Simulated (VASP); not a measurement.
# AcS (F-43m) in VASP: further runs

The runs below take AcS through single point, with PBE.

Everything below comes from runs of VASP 6.6.1. Logs are shortened: lines on timing, memory, paths and dates and some standing lists are left out, and cuts for length are marked.

### Step 1. The cell of the first run

Symmetry: F-43m, No. 216, cubic system. The conventional cell has a = 7.000 Å, b = 7.000 Å, c = 7.000 Å, α = 90.00°, β = 90.00°, γ = 90.00°. Ac (site symmetry -43m) has 4 S at 3.03 Å within 4.0 Å. Within 4.0 Å of S (site symmetry -43m) lie 4 Ac at 3.03 Å.

### Step 2. Single point, PBE

INCAR reads:

```
SYSTEM = AcS
PREC     = Accurate       ! precision mode
ENCUT    = 520            ! plane-wave cutoff, eV
EDIFF    = 1E-7           ! SCF threshold, eV
ISMEAR   = 0              ! smearing method
SIGMA    = 0.05           ! smearing width, eV
LREAL    = .False.        ! projectors in reciprocal space
LASPH    = .True.         ! aspherical terms in the spheres
NELM     = 100            ! most SCF steps
ALGO     = Normal         ! electronic algorithm
ISIF     = 2              ! what is computed and relaxed
LWAVE    = .False.        ! write WAVECAR
LCHARG   = .False.        ! write CHGCAR
GGA      = PE             ! functional
NBANDS   = 16             ! bands
```

KPOINTS reads:

```
Automatic mesh
0
Gamma
  6 6 6
  0 0 0
```

POSCAR reads:

```
AcS
1.0
    0.0000000000      3.5001795827      3.5001795827
    3.5001795827      0.0000000000      3.5001795827
    3.5001795827      3.5001795827      0.0000000000
Ac S
1 1
Direct
    0.0000000000      0.0000000000      0.0000000000
    0.2500000000      0.2500000000      0.2500000000
```

Potentials or basis: VASP PAW PBE potentials, release 64 (Ac, S).

Run with:

```console
$ cat potpaw_PBE.64/Ac/POTCAR potpaw_PBE.64/S/POTCAR > POTCAR
$ mpirun -np 1 vasp_std > vasp.out
```

OUTCAR:

```text
SYSTEM = AcS
   PREC = Accurate
   ENCUT = 520
   EDIFF = 1E-7
   ISMEAR = 0
   LREAL = .False.
   LASPH = .True.
   NELM = 100
   ISIF = 2
   GGA = PE

 ion  position               nearest neighbor table
   1  0.000  0.000  0.000-   2 3.03   2 3.03   2 3.03   2 3.03
   2  0.250  0.250  0.250-   1 3.03   1 3.03   1 3.03   1 3.03

  LATTYP: Found a face centered cubic cell.
 ALAT       =     7.0003591654

  Lattice vectors:

 A1 = (   0.0000000000,   3.5001795827,   3.5001795827)
 A2 = (   3.5001795827,   0.0000000000,   3.5001795827)
 A3 = (   3.5001795827,   3.5001795827,   0.0000000000)

Analysis of symmetry for initial positions (statically):
=====================================================================
 Subroutine PRICEL returns:
 Original cell was already a primitive cell.

 Routine SETGRP: Setting up the symmetry group for a
 face centered cubic supercell.

 Subroutine GETGRP returns: Found 24 space group operations
 (whereof 24 operations were pure point group operations)
 out of a pool of 48 trial point group operations.

The static configuration has the point symmetry T_d .

Analysis of symmetry for dynamics (positions and initial velocities):
=====================================================================
 Subroutine PRICEL returns:
 Original cell was already a primitive cell.

 Routine SETGRP: Setting up the symmetry group for a
 face centered cubic supercell.

 Subroutine GETGRP returns: Found 24 space group operations
 (whereof 24 operations were pure point group operations)
 out of a pool of 48 trial point group operations.

The dynamic configuration has the point symmetry T_d .

 Subroutine INISYM returns: Found 24 space group operations
 (whereof 24 operations are pure point group operations),
 and found     1 'primitive' translations

----------------------------------------------------------------------------------------

                                     Primitive cell

  volume of cell :      85.7632

  direct lattice vectors                    reciprocal lattice vectors
     0.000000000  3.500179583  3.500179583    -0.142849813  0.142849813  0.142849813
     3.500179583  0.000000000  3.500179583     0.142849813 -0.142849813  0.142849813
     3.500179583  3.500179583  0.000000000     0.142849813  0.142849813 -0.142849813

  length of vectors
     4.950001437  4.950001437  4.950001437     0.247423135  0.247423135  0.247423135

  position of ions in fractional coordinates (direct lattice)
     0.000000000  0.000000000  0.000000000
     0.250000000  0.250000000  0.250000000

  ion indices of the primitive-cell ions
   primitive index   ion index
                 1           1
                 2           2

----------------------------------------------------------------------------------------

 KPOINTS: Automatic mesh

Automatic generation of k-mesh.
 Grid dimensions read from file:
 generate k-points for:    6    6    6

 Generating k-lattice:

  Cartesian coordinates                     Fractional coordinates (reciprocal lattice)
    -0.023808302  0.023808302  0.023808302     0.166666667  0.000000000  0.000000000
     0.023808302 -0.023808302  0.023808302     0.000000000  0.166666667  0.000000000
     0.023808302  0.023808302 -0.023808302     0.000000000  0.000000000  0.166666667

  Length of vectors
     0.041237189  0.041237189  0.041237189

  Shift w.r.t. Gamma in fractional coordinates (k-lattice)
     0.000000000  0.000000000  0.000000000

 Subroutine IBZKPT returns following result:
 ===========================================

 Found     16 irreducible k-points:

 Following reciprocal coordinates:
            Coordinates               Weight
  0.000000  0.000000  0.000000      1.000000
  0.166667  0.000000  0.000000      8.000000
  0.333333  0.000000  0.000000      8.000000
  0.500000  0.000000  0.000000      4.000000
  0.166667  0.166667  0.000000      6.000000
  0.333333  0.166667  0.000000     24.000000
[... 8 lines left out ...]
 -0.333333  0.333333  0.166667     24.000000
 -0.333333  0.500000  0.166667     12.000000
   k-points           NKPTS =     16   k-points in BZ     NKDIM =     16   number of bands    NBANDS=     16
   number of dos      NEDOS =    301   number of ions     NIONS =      2
   total plane-waves  NPLWV =  64000
   dimension x,y,z NGX =    40 NGY =   40 NGZ =   40
   dimension x,y,z NGXF=    80 NGYF=   80 NGZF=   80
   ions per type =               1   1
   NGX,Y,Z   is equivalent  to a cutoff of  13.43, 13.43, 13.43 a.u.
   NGXF,Y,Z  is equivalent  to a cutoff of  26.87, 26.87, 26.87 a.u.
 SYSTEM =  AcS
   PREC   = accura    normal or accurate (medium, high low for compatibility)
   ISTART =      0    job   : 0-new  1-cont  2-samecut
   ICHARG =      2    charge: 1-file 2-atom 10-const
   ISPIN  =      1    spin polarized calculation?
   LNONCOLLINEAR =      F non collinear calculations
   LSORBIT =      F    spin-orbit coupling
   LASPH  =      T    aspherical Exc in radial PAW
   ENCUT  =  520.0 eV  38.22 Ry    6.18 a.u.   9.20  9.20  9.20*2*pi/ulx,y,z
   NELM   =    100;   NELMIN=  2; NELMDL= -5     # of ELM steps
   EDIFF  = 0.1E-06   stopping-criterion for ELM
   LREAL  =      F    real-space projection
   EDIFFG = 0.1E-05   stopping-criterion for IOM
   NSW    =      0    number of steps for IOM
   IBRION =     -1    ionic relax: 0-MD 1-quasi-New 2-CG
   NFREE  =      0    steps in history (QN), initial steepest desc. (CG)
   ISIF   =      2    stress and relaxation
   ISYM   =      2    0-nonsym 1-usesym 2-fastsym
   POTIM  = 0.5000    time-step for ionic-motion
   TEBEG  =    0.0;   TEEND  =   0.0 temperature during run
   PSTRESS=    0.0 pullay stress
   NELECT =      17.0000    total number of electrons
   NUPDOWN=      -1.0000    fix difference up-down
   EMIN   =  10.00;   EMAX   =-10.00  energy-range for DOS
[... 5 lines left out ...]
     AMIX     =   0.40;   BMIX     =  1.00
     AMIX_MAG =   1.60;   BMIX_MAG =  1.00
  volume/ion in A,a.u.               =      42.88       289.38
  Fermi-wavevector in a.u.,A,eV,Ry     =   0.954533  1.803805 12.396713  0.911133
  Thomas-Fermi vector in A             =   2.083288
   LORBIT       =      0    0 simple, 1 ext, 2 COOP (PROOUT), +10 PAW based schemes
   GGA     = PE    functional components
   LHFCALC =     F    Hartree Fock is set to
   AEXX    =    0.0000 exact exchange contribution
   IVDW    =     0    specifies the selected vdW correction
   LEPSILON=     F    determine dielectric tensor
   LRPA    =     F    only Hartree local field effects (RPA)
 non-spin polarized calculation
 Gauss-broadening in eV      SIGMA  =   0.05
  energy-cutoff  :      520.00
  volume of cell :       85.76
 maximum number of plane-waves:      2332
 NGX is ok and might be reduce to    40
   NGX = 19   NGY = 19   NGZ = 19

 number of electron      16.9999999 magnetization

 Free energy of the ion-electron system (eV)
  ---------------------------------------------------
  ext. energy  EPLUGINS =         0.00000000
  ---------------------------------------------------
  free energy    TOTEN  =       -11.16672910 eV

  energy without entropy =      -11.16251004  energy(sigma->0) =      -11.16461957

 E-fermi :   4.4833     XC(G=0):  -8.0268

 val. band max:        4.2943200458   @ k =  -0.3333   0.3333   0.1667
 cond. band min:       4.4900091706   @ k =  -0.1667   0.1667   0.0000
 fundamental gap:      0.1956891248
 Fermi energy:         4.4833242813

 k-point     1 :       0.0000    0.0000    0.0000
  band No.  band energies     occupation
      1     -32.1154      2.00000
      2     -11.7512      2.00000
      3     -11.7512      2.00000
      4     -11.7512      2.00000
      5      -9.0341      2.00000
      6       0.1870      2.00000
[... 8 lines left out ...]
     15       8.8144      0.00000
     16       8.8144      0.00000

 k-point     2 :       0.1667    0.0000    0.0000
  band No.  band energies     occupation
      1     -32.1140      2.00000
      2     -11.8780      2.00000
      3     -11.7604      2.00000
      4     -11.7604      2.00000
      5      -8.8807      2.00000
      6       0.0805      2.00000
[... 8 lines left out ...]
     15       8.6675      0.00000
     16       8.6676      0.00000

 k-point     3 :       0.3333    0.0000    0.0000
  band No.  band energies     occupation
      1     -32.1112      2.00000
      2     -12.0967      2.00000
      3     -11.7787      2.00000
      4     -11.7787      2.00000
      5      -8.6169      2.00000
      6       0.1011      2.00000
[... 8 lines left out ...]
     15       7.7315      0.00000
     16       8.4297      0.00000

 k-point     4 :       0.5000    0.0000    0.0000
  band No.  band energies     occupation
      1     -32.1098      2.00000
      2     -12.1934      2.00000
      3     -11.7877      2.00000
      4     -11.7877      2.00000
      5      -8.5021      2.00000
      6       0.2150      2.00000
[... 8 lines left out ...]
     15       8.3764      0.00000
     16       8.5945      0.00000
[... 172 lines left out ...]
 k-point    14 :       0.5000    0.3333    0.1667
  band No.  band energies     occupation
      1     -32.1093      2.00000
      2     -12.1580      2.00000
      3     -11.8538      2.00000
      4     -11.8087      2.00000
      5      -8.4383      2.00000
      6      -0.0477      2.00000
[... 8 lines left out ...]
     15       8.0372      0.00000
     16       8.3893      0.00000

 k-point    15 :      -0.3333    0.3333    0.1667
  band No.  band energies     occupation
      1     -32.1084      2.00000
      2     -12.1971      2.00000
      3     -11.8799      2.00000
      4     -11.8216      2.00000
      5      -8.3569      2.00000
      6       0.1089      2.00000
[... 8 lines left out ...]
     15       8.2776      0.00000
     16       8.4558      0.00000

 k-point    16 :      -0.3333    0.5000    0.1667
  band No.  band energies     occupation
      1     -32.1079      2.00000
      2     -12.2201      2.00000
      3     -11.8737      2.00000
      4     -11.8421      2.00000
      5      -8.3170      2.00000
      6      -0.0685      2.00000
[... 8 lines left out ...]
     15       8.2504      0.00000
     16       8.3730      0.00000

------------------------ aborting loop because EDIFF is reached ----------------------------------------

  FORCE on cell =-STRESS in cart. coord.  units (eV):
  Direction    XX          YY          ZZ          XY          YZ          ZX
  --------------------------------------------------------------------------------------
  -------------------------------------------------------------------------------------
  Total       -2.0085181     -2.0085181     -2.0085181      0.0000000     -0.0000000      0.0000000
  in kB      -37.5219465    -37.5219465    -37.5219465      0.0000000     -0.0000000      0.0000000
  external PRESSURE =     -37.5219465 kB  Pullay stress =       0.0000000 kB

 VOLUME and BASIS-vectors are now :
 -----------------------------------------------------------------------------
  energy-cutoff  :      520.00
  volume of cell :       85.76
      direct lattice vectors                 reciprocal lattice vectors
     0.000000000  3.500179583  3.500179583    -0.142849813  0.142849813  0.142849813
     3.500179583  0.000000000  3.500179583     0.142849813 -0.142849813  0.142849813
     3.500179583  3.500179583  0.000000000     0.142849813  0.142849813 -0.142849813

 POSITION                                       TOTAL-FORCE (eV/Angst)
 -----------------------------------------------------------------------------------
      0.00000      0.00000      0.00000        -0.000000     -0.000000     -0.000000
      1.75009      1.75009      1.75009         0.000000      0.000000      0.000000
 -----------------------------------------------------------------------------------
    total drift:                                0.000000      0.000000      0.000000

  FREE ENERGIE OF THE ION-ELECTRON SYSTEM (eV)
  ---------------------------------------------------
  free  energy   TOTEN  =       -11.1667290993 eV

  energy  without entropy=      -11.1625100426  energy(sigma->0) =      -11.16461957
```

It took 40 s on 1 thread of Intel Xeon Platinum 8375C at 2.90GHz (Ice Lake), shared host; peak memory 0.24 GiB.

What came out:

| Item | Value |
| --- | --- |
| Free energy | -11.1667 eV |
| Pressure | -3.8 GPa |
| Band gap on the k mesh | zero (an odd number of electrons rules out a gap without spin polarisation) |

Caveat: the cell stands under tension; spin-orbit coupling is left out, which moves the levels of the heavy elements; an odd number of electrons without spin polarisation forces a metal; a magnetic or distorted state may lie lower.

### Step 3. Single point, PBE

This run uses another cell than the first one, of 38.70 Å³/atom.

INCAR reads:

```
SYSTEM = AcS
PREC = Accurate
ENCUT = 520
EDIFF = 1E-6
ISMEAR = 0
SIGMA = 0.05
LREAL = .FALSE.
LASPH = .TRUE.
NELM = 100
ALGO = Normal
ISIF = 2
LWAVE = .FALSE.
LCHARG = .TRUE.
GGA = PE
LELF = .TRUE.
LVHAR = .TRUE.
NBANDS = 16
```

KPOINTS reads:

```
regular mesh
0
G
  10 10 10
  0 0 0
```

POSCAR reads:

```
AcS
1.0
    0.0000000000      3.3824011068      3.3824011068
    3.3824011068      0.0000000000      3.3824011068
    3.3824011068      3.3824011068      0.0000000000
Ac S
1 1
Direct
    0.0000000000      0.0000000000      0.0000000000
    0.2500000000      0.2500000000      0.2500000000
```

Potentials or basis: VASP PAW PBE potentials, release 64 (Ac, S).

Run with:

```console
$ cat potpaw_PBE.64/Ac/POTCAR potpaw_PBE.64/S/POTCAR > POTCAR
$ mpirun -np 1 vasp_std > vasp.out
```

It took 67 s on 1 thread of Intel Xeon Platinum 8375C at 2.90GHz (Ice Lake), shared host; peak memory 0.25 GiB.

It converged, with:

```yaml
Free_energy: -11.2638 eV
Pressure: 0.0 GPa
Band_gap_on_the_k_mesh: zero (an odd number of electrons rules out a gap without spin polarisation)
```

Levels at points of the mesh, in eV from the Fermi level:
```csv
k point,band 6,band 7,band 8,band 9,band 10,band 11,band 12,band 13
"(0.00, 0.00, 0.00)",-4.52,-4.52,-4.52,-1.22,1.63,1.63,2.93,2.93
"(0.50, 0.00, 0.00)",-4.33,-4.16,-4.16,0.61,1.57,1.72,1.72,2.83
"(0.50, 0.50, 0.00)",-5.06,-3.55,-3.55,-0.26,0.87,2.78,2.78,3.30
```

Caveat: spin-orbit coupling is left out, which moves the levels of the heavy elements; an odd number of electrons without spin polarisation forces a metal; a magnetic or distorted state may lie lower.

The gap in the log of VASP goes by the Fermi energy; the results here count the filled bands.